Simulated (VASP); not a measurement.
# SnO2 in VASP: notebook

Runs on SnO2. Level: PBE. Tasks: single point.

Program: VASP 6.6.1. These are calculated values, not measurements. Logs are shortened: lines on timing, memory, paths and dates and some standing lists are left out, and cuts for length are marked.

## (1) The cell of the first run

The cell holds a wire or tube with vacuum around it, 27 atoms: a = 20.500 Å, b = 20.800 Å, c = 3.135 Å, α = 90.00°, β = 90.00°, γ = 90.00°.

## (2) Single point, PBE

Input file INCAR:

```
SYSTEM = SnO2
ALGO = Normal
EDIFF = 1E-6
ENCUT = 520
GGA = PE
ISIF = 2
ISMEAR = 0
LASPH = .True.
LCHARG = .False.
LREAL = Auto
LUSENCCL = .False.
LWAVE = .False.
NBANDS = 136
NELM = 60
PREC = Accurate
SIGMA = 0.05
```

Input file KPOINTS:

```
k-points
0
Gamma
  1 1 10
  0 0 0
```

Input file POSCAR:

```
SnO2
1.0
   20.5000000000      0.0000000000      0.0000000000
    0.0000000000     20.8000000000      0.0000000000
    0.0000000000      0.0000000000      3.1345877287
Sn O
9 18
Direct
    0.2588165959      0.5039415054      0.0000000000
    0.5039613904      0.2622744906      0.0000000000
    0.5000000000      0.5000000000      0.0000000000
    0.4960386096      0.7377255094      0.0000000000
    0.7411834041      0.4960584946      0.0000000000
    0.3794095528      0.3811620449      0.5000000000
    0.3825199651      0.6158073557      0.5000000000
    0.6174800349      0.3841926443      0.5000000000
    0.6205904472      0.6188379551      0.5000000000
    0.3371641796      0.3395489622      0.0000000000
    0.3237421362      0.5859528955      0.0000000000
    0.5871638798      0.3262719580      0.0000000000
    0.5695678397      0.5685845674      0.0000000000
    0.3108386892      0.4607582390      0.5000000000
    0.5294586466      0.2072801646      0.5000000000
    0.5485920380      0.4521121265      0.5000000000
    0.5398739959      0.6864741606      0.5000000000
    0.7969837076      0.4709357980      0.5000000000
    0.4304321603      0.4314154326      0.0000000000
    0.4128361202      0.6737280420      0.0000000000
    0.6762578638      0.4140471045      0.0000000000
    0.6628358204      0.6604510378      0.0000000000
    0.2030162924      0.5290642020      0.5000000000
    0.4601260041      0.3135258394      0.5000000000
    0.4514079620      0.5478878735      0.5000000000
    0.4705413534      0.7927198354      0.5000000000
    0.6891613108      0.5392417610      0.5000000000
```

Potentials or basis: VASP PAW PBE potentials, release 64 (Sn_d, O).

Run with:

```
$ cat potpaw_PBE.64/Sn_d/POTCAR potpaw_PBE.64/O/POTCAR > POTCAR
$ mpirun -np 1 vasp_std > vasp.out
```

OUTCAR:

```text
SYSTEM = SnO2
   EDIFF = 1E-6
   ENCUT = 520
   GGA = PE
   ISIF = 2
   ISMEAR = 0
   LASPH = .True.
   LREAL = Auto
   NELM = 60
   PREC = Accurate

 ion  position               nearest neighbor table
   1  0.259  0.504  0.000-  23 2.01  23 2.01  14 2.10  14 2.10  11 2.16
   2  0.504  0.262  0.000-  15 2.01  15 2.01  24 2.10  24 2.10  12 2.16
   3  0.500  0.500  0.000-  13 2.02  19 2.02  16 2.11  25 2.11  16 2.11  25 2.11   7 3.75   8 3.75
                             7 3.75   8 3.75
   4  0.496  0.738  0.000-  26 2.01  26 2.01  17 2.10  17 2.10  20 2.16
   5  0.741  0.496  0.000-  18 2.01  18 2.01  27 2.10  27 2.10  21 2.16
   6  0.379  0.381  0.500-  10 1.99  10 1.99  19 2.15  19 2.15  14 2.17  24 2.17
   7  0.383  0.616  0.500-  25 2.00  11 2.07  11 2.07  20 2.07  20 2.07   3 3.75   3 3.75
   8  0.617  0.384  0.500-  16 2.00  21 2.07  21 2.07  12 2.07  12 2.07   3 3.75   3 3.75
   9  0.621  0.619  0.500-  22 1.99  22 1.99  13 2.15  13 2.15  27 2.17  17 2.17
  10  0.337  0.340  0.000-   6 1.99   6 1.99
  11  0.324  0.586  0.000-   7 2.07   7 2.07   1 2.16
  12  0.587  0.326  0.000-   8 2.07   8 2.07   2 2.16
  13  0.570  0.569  0.000-   3 2.02   9 2.15   9 2.15
  14  0.311  0.461  0.500-   1 2.10   1 2.10   6 2.17
  15  0.529  0.207  0.500-   2 2.01   2 2.01
  16  0.549  0.452  0.500-   8 2.00   3 2.11   3 2.11
  17  0.540  0.686  0.500-   4 2.10   4 2.10   9 2.17
  18  0.797  0.471  0.500-   5 2.01   5 2.01
  19  0.430  0.431  0.000-   3 2.02   6 2.15   6 2.15
  20  0.413  0.674  0.000-   7 2.07   7 2.07   4 2.16
  21  0.676  0.414  0.000-   8 2.07   8 2.07   5 2.16
  22  0.663  0.660  0.000-   9 1.99   9 1.99
  23  0.203  0.529  0.500-   1 2.01   1 2.01
  24  0.460  0.314  0.500-   2 2.10   2 2.10   6 2.17
  25  0.451  0.548  0.500-   7 2.00   3 2.11   3 2.11
  26  0.471  0.793  0.500-   4 2.01   4 2.01
  27  0.689  0.539  0.500-   5 2.10   5 2.10   9 2.17

  LATTYP: Found a simple orthorhombic cell.
 ALAT       =     3.1345877287
 B/A-ratio  =     6.5399350008
 C/A-ratio  =     6.6356413667

  Lattice vectors:

 A1 = (   0.0000000000,   0.0000000000,   3.1345877287)
 A2 = (  20.5000000000,   0.0000000000,   0.0000000000)
 A3 = (   0.0000000000,  20.8000000000,   0.0000000000)

Analysis of symmetry for initial positions (statically):
=====================================================================
 Subroutine PRICEL returns:
 Original cell was already a primitive cell.

 Routine SETGRP: Setting up the symmetry group for a
 simple orthorhombic supercell.

 Subroutine GETGRP returns: Found  4 space group operations
 (whereof  4 operations were pure point group operations)
 out of a pool of  8 trial point group operations.

The static configuration has the point symmetry C_2h.

Analysis of symmetry for dynamics (positions and initial velocities):
=====================================================================
 Subroutine PRICEL returns:
 Original cell was already a primitive cell.

 Routine SETGRP: Setting up the symmetry group for a
 simple orthorhombic supercell.

 Subroutine GETGRP returns: Found  4 space group operations
 (whereof  4 operations were pure point group operations)
 out of a pool of  8 trial point group operations.

The dynamic configuration has the point symmetry C_2h.

 Subroutine INISYM returns: Found  4 space group operations
 (whereof  4 operations are pure point group operations),
 and found     1 'primitive' translations

----------------------------------------------------------------------------------------

                                     Primitive cell

  volume of cell :    1336.5882

  direct lattice vectors                    reciprocal lattice vectors
    20.500000000  0.000000000  0.000000000     0.048780488  0.000000000  0.000000000
     0.000000000 20.800000000  0.000000000     0.000000000  0.048076923  0.000000000
     0.000000000  0.000000000  3.134587729     0.000000000  0.000000000  0.319021220

  length of vectors
    20.500000000 20.800000000  3.134587729     0.048780488  0.048076923  0.319021220

  position of ions in fractional coordinates (direct lattice)
     0.258816596  0.503941505  0.000000000
     0.503961390  0.262274491  0.000000000
     0.500000000  0.500000000  0.000000000
     0.496038610  0.737725509  0.000000000
     0.741183404  0.496058495  0.000000000
     0.379409553  0.381162045  0.500000000
[... 19 lines left out ...]
     0.470541353  0.792719835  0.500000000
     0.689161311  0.539241761  0.500000000

  ion indices of the primitive-cell ions
   primitive index   ion index
                 1           1
                 2           2
                 3           3
                 4           4
                 5           5
                 6           6
[... 19 lines left out ...]
                26          26
                27          27

----------------------------------------------------------------------------------------

 KPOINTS: k-points

Automatic generation of k-mesh.
 Grid dimensions read from file:
 generate k-points for:    1    1   10

 Generating k-lattice:

  Cartesian coordinates                     Fractional coordinates (reciprocal lattice)
     0.048780488  0.000000000  0.000000000     1.000000000  0.000000000  0.000000000
     0.000000000  0.048076923  0.000000000     0.000000000  1.000000000  0.000000000
     0.000000000  0.000000000  0.031902122     0.000000000  0.000000000  0.100000000

  Length of vectors
     0.048780488  0.048076923  0.031902122

  Shift w.r.t. Gamma in fractional coordinates (k-lattice)
     0.000000000  0.000000000  0.000000000

 Subroutine IBZKPT returns following result:
 ===========================================

 Found      6 irreducible k-points:

 Following reciprocal coordinates:
            Coordinates               Weight
  0.000000  0.000000  0.000000      1.000000
  0.000000  0.000000  0.100000      2.000000
  0.000000  0.000000  0.200000      2.000000
  0.000000  0.000000  0.300000      2.000000
  0.000000  0.000000  0.400000      2.000000
  0.000000  0.000000  0.500000      1.000000
   k-points           NKPTS =      6   k-points in BZ     NKDIM =      6   number of bands    NBANDS=    136
   number of dos      NEDOS =    301   number of ions     NIONS =     27
   total plane-waves  NPLWV = 614400
   dimension x,y,z NGX =   160 NGY =  160 NGZ =   24
   dimension x,y,z NGXF=   320 NGYF=  320 NGZF=   48
   ions per type =               9  18
   NGX,Y,Z   is equivalent  to a cutoff of  12.98, 12.79, 12.73 a.u.
   NGXF,Y,Z  is equivalent  to a cutoff of  25.95, 25.58, 25.46 a.u.
 SYSTEM =  SnO2
   PREC   = accura    normal or accurate (medium, high low for compatibility)
   ISTART =      0    job   : 0-new  1-cont  2-samecut
   ICHARG =      2    charge: 1-file 2-atom 10-const
   ISPIN  =      1    spin polarized calculation?
   LNONCOLLINEAR =      F non collinear calculations
   LSORBIT =      F    spin-orbit coupling
   LASPH  =      T    aspherical Exc in radial PAW
   ENCUT  =  520.0 eV  38.22 Ry    6.18 a.u.  38.12 38.67  5.83*2*pi/ulx,y,z
   NELM   =     60;   NELMIN=  2; NELMDL= -5     # of ELM steps
   EDIFF  = 0.1E-05   stopping-criterion for ELM
   LREAL  =      T    real-space projection
   EDIFFG = 0.1E-04   stopping-criterion for IOM
   NSW    =      0    number of steps for IOM
   IBRION =     -1    ionic relax: 0-MD 1-quasi-New 2-CG
   NFREE  =      0    steps in history (QN), initial steepest desc. (CG)
   ISIF   =      2    stress and relaxation
   ISYM   =      2    0-nonsym 1-usesym 2-fastsym
   POTIM  = 0.5000    time-step for ionic-motion
   TEBEG  =    0.0;   TEEND  =   0.0 temperature during run
   PSTRESS=    0.0 pullay stress
   NELECT =     234.0000    total number of electrons
   NUPDOWN=      -1.0000    fix difference up-down
   EMIN   =  10.00;   EMAX   =-10.00  energy-range for DOS
   EFERMI =   0.00;   METHOD = LEGACY
   ISMEAR =     0;   SIGMA  =   0.05  broadening in eV -4-tet -1-fermi 0-gaus
   EFERMI_NEDOS =   21; number of points for ismear=-14 and -15
   IALGO  =     38    algorithm
   IMIX   =      4    mixing-type and parameters
     AMIX     =   0.40;   BMIX     =  1.00
     AMIX_MAG =   1.60;   BMIX_MAG =  1.00
  volume/ion in A,a.u.               =      49.50       334.06
  Fermi-wavevector in a.u.,A,eV,Ry     =   0.915829  1.730665 11.411780  0.838742
  Thomas-Fermi vector in A             =   2.040615
   LORBIT       =      0    0 simple, 1 ext, 2 COOP (PROOUT), +10 PAW based schemes
   GGA     = PE    functional components
   LHFCALC =     F    Hartree Fock is set to
   AEXX    =    0.0000 exact exchange contribution
   IVDW    =     0    specifies the selected vdW correction
   LEPSILON=     F    determine dielectric tensor
   LRPA    =     F    only Hartree local field effects (RPA)
 non-spin polarized calculation
 Gauss-broadening in eV      SIGMA  =   0.05
  energy-cutoff  :      520.00
  volume of cell :     1336.59
 maximum number of plane-waves:     36060
 NGX is ok and might be reduce to   160

 number of electron     233.9999935 magnetization

 Free energy of the ion-electron system (eV)
  ---------------------------------------------------
  ext. energy  EPLUGINS =         0.00000000
  ---------------------------------------------------
  free energy    TOTEN  =      -160.85935039 eV

  energy without entropy =     -160.85935039  energy(sigma->0) =     -160.85935039

 E-fermi :  -3.5346     XC(G=0):  -3.4479

 val. band max:       -3.8114795079   @ k =   0.0000   0.0000   0.3000
 cond. band min:      -2.9922156516   @ k =   0.0000   0.0000   0.0000
 fundamental gap:      0.8192638563
 Fermi energy:        -3.5346031815

 k-point     1 :       0.0000    0.0000    0.0000
  band No.  band energies     occupation
      1     -26.1227      2.00000
      2     -26.0990      2.00000
      3     -25.4953      2.00000
      4     -25.4707      2.00000
      5     -25.4488      2.00000
      6     -25.4488      2.00000
[... 121 lines left out ...]
    128       1.3882      0.00000
    129       1.4528      0.00000

 k-point     2 :       0.0000    0.0000    0.1000
  band No.  band energies     occupation
      1     -26.0811      2.00000
      2     -26.0608      2.00000
      3     -25.5446      2.00000
      4     -25.5446      2.00000
      5     -25.4765      2.00000
      6     -25.4603      2.00000
[... 649 lines left out ...]
    128       1.8251      0.00000
    129       1.9265      0.00000
 [bands above 129 left out]

------------------------ aborting loop because EDIFF is reached ----------------------------------------

  FORCE on cell =-STRESS in cart. coord.  units (eV):
  Direction    XX          YY          ZZ          XY          YZ          ZX
  --------------------------------------------------------------------------------------
  -------------------------------------------------------------------------------------
  Total        0.9646322      0.9415652      1.9000282     -0.0691493      0.0000000      0.0000000
  in kB        1.1563112      1.1286606      2.2775766     -0.0828897      0.0000000      0.0000000
  external PRESSURE =       1.5208495 kB  Pullay stress =       0.0000000 kB

 VOLUME and BASIS-vectors are now :
 -----------------------------------------------------------------------------
  energy-cutoff  :      520.00
  volume of cell :     1336.59
      direct lattice vectors                 reciprocal lattice vectors
    20.500000000  0.000000000  0.000000000     0.048780488  0.000000000  0.000000000
     0.000000000 20.800000000  0.000000000     0.000000000  0.048076923  0.000000000
     0.000000000  0.000000000  3.134587729     0.000000000  0.000000000  0.319021220

 POSITION                                       TOTAL-FORCE (eV/Angst)
 -----------------------------------------------------------------------------------
      5.30574     10.48198      0.00000        -0.004894     -0.004845      0.000000
     10.33121      5.45531      0.00000        -0.005014     -0.010855      0.000000
     10.25000     10.40000      0.00000         0.000000     -0.000000      0.000000
     10.16879     15.34469      0.00000         0.005014      0.010855      0.000000
     15.19426     10.31802      0.00000         0.004894      0.004845      0.000000
      7.77790      7.92817      1.56729         0.008523      0.016054      0.000000
[... 19 lines left out ...]
      9.64610     16.48857      1.56729        -0.028101      0.072965      0.000000
     14.12781     11.21623      1.56729        -0.038877      0.019221      0.000000
 -----------------------------------------------------------------------------------
    total drift:                                0.000000     -0.000000     -0.000000

  FREE ENERGIE OF THE ION-ELECTRON SYSTEM (eV)
  ---------------------------------------------------
  free  energy   TOTEN  =      -160.8593503928 eV

  energy  without entropy=     -160.8593503928  energy(sigma->0) =     -160.85935039
```

Wall time 4.4 min (1 × NVIDIA H100 80GB with 1 thread of AMD EPYC 7R13 (Zen 3), shared host); peak memory 2.2 GiB.

What came out:

| Property | Result |
| --- | --- |
| Free energy | -160.8594 eV |
| Largest force | 0.078 eV/Å |
| Band gap on the k mesh | 0.82 eV (least direct gap 0.88 eV) |

Forces in eV/Å, atoms in the order of the input:
```
Sn  -0.005 -0.005  0.000
Sn  -0.005 -0.011  0.000
Sn   0.000  0.000  0.000
Sn   0.005  0.011  0.000
Sn   0.005  0.005  0.000
Sn   0.009  0.016  0.000
Sn  -0.025  0.036  0.000
Sn   0.025 -0.036  0.000
Sn  -0.009 -0.016  0.000
O   -0.052 -0.056  0.000
O   -0.035 -0.013  0.000
O   -0.007 -0.030  0.000
O    0.011  0.011  0.000
O    0.039 -0.019  0.000
O    0.028 -0.073  0.000
O   -0.008  0.011  0.000
O    0.023 -0.036  0.000
O    0.071 -0.031  0.000
O   -0.011 -0.011  0.000
O    0.007  0.030  0.000
O    0.035  0.013  0.000
O    0.052  0.056  0.000
O   -0.071  0.031  0.000
O   -0.023  0.036  0.000
O    0.008 -0.011  0.000
O   -0.028  0.073  0.000
O   -0.039  0.019  0.000
```

Caveat: spin-orbit coupling is left out, which moves the levels of the heavy elements.

## (3) Single point, PBE

This run uses another cell than the first one.

Input file INCAR:

```
SYSTEM = SnO2
PREC = Accurate ; ENCUT = 520
EDIFF = 1E-6 ; ISMEAR = 0
SIGMA = 0.05 ; LREAL = Auto
LASPH = .TRUE. ; NELM = 80
ALGO = Normal ; ISIF = 2
LWAVE = .FALSE. ; LCHARG = .FALSE.
GGA = PE ; NBANDS = 136
LUSENCCL = .FALSE.
```

Input file KPOINTS:

```
Automatic mesh
0
G
  1 1 10
  0 0 0
```

Input file POSCAR:

```
SnO2
1.0
   20.5000000000      0.0000000000      0.0000000000
    0.0000000000     20.8000000000      0.0000000000
    0.0000000000      0.0000000000      3.2380690891
Sn O
9 18
Direct
    0.2645161145      0.5000000000      0.0000000000
    0.5000000000      0.2679125167      0.0000000000
    0.5000000000      0.5000000000      0.0000000000
    0.5000000000      0.7320874833      0.0000000000
    0.7354838855      0.5000000000      0.0000000000
    0.3822580572      0.3839562583      0.5000000000
    0.3822580572      0.6160437417      0.5000000000
    0.6177419428      0.3839562583      0.5000000000
    0.6177419428      0.6160437417      0.5000000000
    0.3367023487      0.3390576033      0.0000000000
    0.3367023487      0.5711450866      0.0000000000
    0.5721862342      0.3390576033      0.0000000000
    0.5721862342      0.5711450866      0.0000000000
    0.3100718230      0.4551013449      0.5000000000
    0.5455557086      0.2230138616      0.5000000000
    0.5455557086      0.4551013449      0.5000000000
    0.5455557086      0.6871888283      0.5000000000
    0.7810395941      0.4551013449      0.5000000000
    0.4278137658      0.4288549134      0.0000000000
    0.4278137658      0.6609423967      0.0000000000
    0.6632976513      0.4288549134      0.0000000000
    0.6632976513      0.6609423967      0.0000000000
    0.2189604059      0.5448986551      0.5000000000
    0.4544442914      0.3128111717      0.5000000000
    0.4544442914      0.5448986551      0.5000000000
    0.4544442914      0.7769861384      0.5000000000
    0.6899281770      0.5448986551      0.5000000000
```

Potentials or basis: VASP PAW PBE potentials, release 64 (Sn_d, O).

Run with:

```
$ cat potpaw_PBE.64/Sn_d/POTCAR potpaw_PBE.64/O/POTCAR > POTCAR
$ mpirun -np 1 vasp_std > vasp.out
```

Wall time 4.4 min (1 × NVIDIA H100 80GB with 1 thread of AMD EPYC 7R13 (Zen 3), shared host); peak memory 2.2 GiB.

Results (log left out):

```yaml
Free_energy: -158.4482 eV
Largest_force: 2.404 eV/Å
Band_gap_on_the_k_mesh: 0.05 eV (least direct gap 0.15 eV)
```

Forces in eV/Å, atoms in the order of the input:
```
Sn  -0.797  1.286  0.000
Sn   1.297 -0.797  0.000
Sn   0.000  0.000  0.000
Sn  -1.297  0.797  0.000
Sn   0.797 -1.286  0.000
Sn  -1.703 -1.697  0.000
Sn   1.557 -1.546  0.000
Sn  -1.557  1.546  0.000
Sn   1.703  1.697  0.000
O    0.644  0.640  0.000
O    0.137  1.224  0.000
O    1.227  0.134  0.000
O   -0.966 -0.967  0.000
O   -0.441  0.060  0.000
O   -1.092  0.206  0.000
O    0.596 -0.593  0.000
O   -0.060  0.441  0.000
O   -0.205  1.093  0.000
O    0.966  0.967  0.000
O   -1.227 -0.134  0.000
O   -0.137 -1.224  0.000
O   -0.644 -0.640  0.000
O    0.205 -1.093  0.000
O    0.060 -0.441  0.000
O   -0.596  0.593  0.000
O    1.092 -0.206  0.000
O    0.441 -0.060  0.000
```

Levels at points of the mesh, in eV from the valence-band top:
```tsv
k point	band 113	band 114	band 115	band 116	band 117	band 118	band 119	band 120	band 121	band 122
(0.00, 0.00, 0.00)	-0.62	-0.41	-0.41	-0.21	-0.10	0.05	0.30	1.25	1.43	1.48
(0.00, 0.00, 0.50)	-0.77	-0.38	-0.20	-0.02	-0.01	1.52	1.52	2.76	2.77	2.81
```

Caveat: the smearing spreads over this small gap; semilocal functionals underestimate gaps, and a narrow one can read as zero; spin-orbit coupling is left out, which moves the levels of the heavy elements.

The gap in the log of VASP goes by the Fermi energy; the results here count the filled bands.